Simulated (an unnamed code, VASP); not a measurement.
Hf2N: VASP beside the unnamed code

```
Hf N
1.0
     4.88451    0.00000    0.00000
     0.00000    5.25216    0.00000
     0.00000    0.00000    3.20058
Hf N
4 2
Direct
  0.32300 0.26780 0.00000
  0.67700 0.73220 0.00000
  0.82300 0.23220 0.50000
  0.17700 0.76780 0.50000
  0.00000 0.00000 0.00000
  0.50000 0.50000 0.50000
```

Change from the starting cell: mode 4 frozen in at +0.205 Å, normal strain along x -0.0700.

Alike in both runs: task single point; functional LDA; k mesh 8 × 8 × 12; occupations gaussian, width 0.15 eV; no spin polarisation.

|  | VASP | unnamed code |
| --- | --- | --- |
| version | VASP 6.6.1 | unnamed code |
| potentials or method | VASP PAW LDA potentials, release 64 (Hf_pv, N), cutoff 520 eV | scalar-relativistic, plane waves, PAW |
| valence electrons in the cell | 50 | 114 |

```tsv
	VASP	unnamed code	unnamed code less VASP
gap on the k mesh at the Fermi level (eV)	none	none	-
pressure (GPa)	17.6	17.6	-0.03
traceless stress, the component that is largest in VASP (GPa)	18.76	18.71	-0.047
rms of the force components (eV/Å)	0.290	0.286	-0.0033
```

LDA's correlation is that of Perdew and Zunger in VASP and of Perdew and Wang (1992) in the unnamed code. Atom by atom the forces differ by 0.003 eV/Å (rms over components). A gap of «none» marks a metal or a gap that the smearing closes. VASP's potentials hold 50 valence electrons a cell and the unnamed code's 114, so a difference there can come from the potentials and not from the codes.

Spin-orbit coupling is off throughout.

Cost of the runs:

- unnamed code: 47 s of wall time on 4 threads of an Arm Neoverse N1, started by `dft run input.yaml --threads 4 --pin off --max-ram 8192MiB --backend cpu --events-out ev --progress --plain --runs-dir out`.

Each run was timed once on a shared host, so it is rough. A time includes anything else that the run computed. The unnamed code was a development build.
